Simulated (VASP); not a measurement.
Crystal: LiF.

```xyz
6
Lattice="1.3807 -2.3914 0.0000 1.3807 2.3914 0.0000 0.0000 0.0000 6.5490" Properties=species:S:1:pos:R:3 pbc="T T T"
Li    0.6903    1.1957    2.1830
Li    0.6903   -1.1957    4.3660
Li    1.3807    0.0000    0.0000
F     0.6903   -1.1957    1.0915
F     0.6903    1.1957    5.4575
F     0.0000    0.0000    3.2745
```

The cell was generated, and may not be a known phase.

```yaml
Program: VASP 6.6.1
Task: relaxation of cell and atoms
Functional: PBE
Potentials_or_basis: VASP PAW PBE potentials, release 64 (Li_sv, F)
Cutoff: 600 eV
k_mesh: 6 × 6 × 4
Occupations: gaussian, width 0.1 eV
Spin: no spin polarisation
```

At the start: pressure 27.0 GPa; volume 7.21 Å³/atom.

Problem. How do energy, volume and symmetry change on relaxing?

Solution. Over 4 steps the energy falls by 149.3 meV/atom and the volume is 9.28 Å³/atom (+28.7 %); space group C222 (No. 21, to 0.1 Å) before and after.

Step by step:
```
step  energy change (eV)  largest force (eV/Å)  pressure (GPa)  volume (Å³)
   1              0.0000                0.0004           26.97        43.25
   2             -0.8078                0.0014            6.34        51.28
   3             -0.8916                0.0015            1.22        54.70
   4             -0.8959                0.0015           -0.01        55.66
```

Final structure:
```yaml
crystal:
  lattice:
    - [1.48274, -2.56945, 0.00000]
    - [1.48274, 2.56945, 0.00000]
    - [0.00000, 0.00000, 7.30539]
  atoms:
    - { symbol: Li, position: [0.00000, 0.50000, 0.33334] }
    - { symbol: Li, position: [0.50000, 0.00000, 0.66666] }
    - { symbol: Li, position: [0.50000, 0.50000, 0.00000] }
    - { symbol: F, position: [0.50000, 0.00000, 0.16667] }
    - { symbol: F, position: [0.00000, 0.50000, 0.83333] }
    - { symbol: F, position: [0.00000, 0.00000, 0.50000] }
```

Caveat: the k points lie up to 0.41 Å⁻¹ apart in the final cell; the cutoff is under 1.25 times the usual one of these potentials, so pressure, stress and relaxed cells hold a basis-set (Pulay) error; the volume moved by over 15 % at a fixed basis, so the end points are rough.

Time and hardware: the PBE cell relaxation behind this (6 atoms in its input) took 1.8 min of wall time on one MPI rank of Intel Xeon Platinum 8259CL (Skylake/Cascade Lake). The command was `mpirun -np 1 vasp_std > vasp.out`. The host was shared with other jobs.
